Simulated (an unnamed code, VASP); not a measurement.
## Two plane-wave programs on InBiO

Contents of INCAR:

```
  PREC = Accurate
  ENCUT = 600
  EDIFF = 1E-7
  ISMEAR = 0
  SIGMA = 0.1
  LREAL = False
  LASPH = True
  NELM = 60
  ALGO = Normal
  ISIF = 3
  LWAVE = False
  LCHARG = False
  GGA = PE
  IBRION = 2
  NSW = 90
  EDIFFG = -0.04
```

Contents of KPOINTS:

```
Automatic mesh
0
Gamma
  4 4 4
```

POSCAR

```
InBiO
1.0
    3.9012765700      0.0000000000      0.0000000000
    0.0000000000      3.9012765700      0.0000000000
    0.0000000000      0.0000000000      6.9809798000
In Bi O
2 2 2
Direct
    0.5000000000      0.0000000000      0.2295000000
    0.0000000000      0.5000000000      0.7705000000
    0.5000000000      0.0000000000      0.6449999800
    0.0000000000      0.5000000000      0.3550000200
    0.0000000000      0.0000000000      0.0000000000
    0.5000000000      0.5000000000      0.0000000000
```

Input for the unnamed code:

```yaml
crystal:
  lattice:
    - [3.90127657, 0.0, 0.0]
    - [0.0, 3.90127657, 0.0]
    - [0.0, 0.0, 6.9809798]
  atoms:
    - { symbol: In, position: [0.5, 0.0, 0.2295] }
    - { symbol: In, position: [0.0, 0.5, 0.7705] }
    - { symbol: Bi, position: [0.5, 0.0, 0.64499998] }
    - { symbol: Bi, position: [0.0, 0.5, 0.35500002] }
    - { symbol: O, position: [0.0, 0.0, 0.0] }
    - { symbol: O, position: [0.5, 0.5, 0.0] }
basis:
  ecutwfc: 420
kpoints:
  mp_grid: { grid: [4, 4, 4] }
hamiltonian:
  xc: pbe
scf:
  occupations: { method: gaussian, width: 0.1 }
  lower_state_search: "off"
output:
  forces: true
  stress: true
  eigenvalues: true
relax:
  adjacent_minimum: "off"
  f_tol: 0.04
  max_steps: 70
  cell: { stress_tol: 0.4 }
```

Change from the starting cell: species swapped into the GdSF type (P4/nmm, No. 129).

Alike in both runs: task relaxation of cell and atoms; functional PBE; k mesh 4 × 4 × 4; occupations gaussian, width 0.1 eV; no spin polarisation.

|  | VASP | unnamed code |
| --- | --- | --- |
| version | VASP 6.6.1 | unnamed code |
| potentials or method | VASP PAW PBE potentials, release 64 (In_d, Bi_d, O), cutoff 600 eV | scalar-relativistic, plane waves, PAW |
| valence electrons in the cell | 68 | 68 |

|  | VASP | unnamed code | unnamed code less VASP |
| --- | --- | --- | --- |
| gap on the k mesh at the Fermi level, each at its own relaxed structure (eV) | none | none | - |
| relaxed volume (Å³/atom) | 21.59 | 21.60 | +0.011 |
| relaxed length of the cell vector where the two differ most in proportion (Å) | 6.952 | 6.954 | +0.0019 |

A gap of «none» marks a metal or a gap that the smearing closes.

The k mesh is coarse, so the values compare programs but aren't converged. Spin-orbit coupling is off throughout. Noted on VASP's run: the volume moved by over 15 %.

Cost of the runs:

- unnamed code: 78 s of wall time on 1 thread of an Arm Neoverse V1, started by `dft run input.yaml --threads 1 --pin off --max-ram 2560MiB --backend cpu --events-out ev --progress --plain --runs-dir out`.

Each time is that of a single run on a host shared with other jobs, which can slow it. The unnamed code's time covers its whole relaxation, of 12 steps. The unnamed code was a development build.
